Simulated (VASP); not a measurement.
Crystal: BN.

```xyz
4
Lattice="2.5360 0.0000 0.0000 -1.2680 2.1962 0.0000 0.0000 0.0000 4.1990" Properties=species:S:1:pos:R:3 pbc="T T T"
B     1.2680    0.7321    0.0000
B     0.0000    1.4642    2.0995
N     1.2680    0.7321    1.5746
N     0.0000    1.4642    3.6741
```

Base run:

- Program: VASP 6.6.1
- Functional: LDA
- Potentials or basis: VASP PAW LDA potentials, release 64 (B, N)
- Cutoff: 600 eV
- k mesh: 7 × 7 × 4
- Occupations: gaussian, width 0.01 eV
- Spin: no spin polarisation

Its results: band gap on the k mesh 5.37 eV (least direct gap 8.24 eV); pressure -5.5 GPa; largest force 0.048 eV/Å.

Task: The run is repeated on the same cell with these changes: k mesh from 7 × 7 × 4 to 4 × 4 × 2. What comes out?

Result: Band gap on the k mesh 6.08 eV (least direct gap 8.28 eV); pressure -5.0 GPa; largest force 0.048 eV/Å.

Caveats: some runs use coarse meshes; the cell stands under tension (at least some runs).

A k mesh can miss the band edges.

Of two timed runs behind this (LDA single point; inputs of 4 atoms), the shorter took 5 s of wall time and the longer 5.8 s, on one MPI rank of Intel Xeon (Emerald Rapids) or Intel Xeon 8481C. Launch command: `mpirun -np 1 vasp_std > vasp.out`. The hosts were shared, so the times are rough.
